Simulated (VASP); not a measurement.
A run of VASP 6.6.1 is set up as follows.

INCAR

```
SYSTEM = Ce
ALGO = Normal
EDIFF = 1E-6
ENCUT = 500
GGA_COMPAT = .FALSE.
ISIF = 2
ISMEAR = -1
ISPIN = 2
LASPH = .TRUE.
LCHARG = .FALSE.
LMAXMIX = 6
LORBIT = 11
LREAL = .FALSE.
LWAVE = .FALSE.
MAGMOM = 1
NBANDS = 16
NELM = 200
PREC = Accurate
SIGMA = 0.1
```

Contents of KPOINTS:

```
k-points
0
G
  12 12 12
  0 0 0
```

POSCAR

```
Ce
1.0
    0.0000000000      2.2611878689      2.2611878689
    2.2611878689      0.0000000000      2.2611878689
    2.2611878689      2.2611878689      0.0000000000
Ce
1
Direct
    0.0000000000      0.0000000000      0.0000000000
```

Potentials or basis: VASP PAW LDA potentials, release 64 (Ce).

Launch:

```console
$ cat potpaw_LDA.64/Ce/POTCAR > POTCAR
$ mpirun -np 1 vasp_std > vasp.out
```

Task: Predict the pressure.

Result: -0.4 GPa.

Task: What does it give for the net moment?

Result: 0.00 μB per cell.

Caveat: the magnetic or orbital state may not be the lowest; the moments typed at the start vanished in this run. The state reached can hang on the start; a lower one may exist.

The LDA single point behind this took 35 s of wall time on one MPI rank of Intel Xeon (Emerald Rapids). The host was shared with other jobs, which can slow a run.
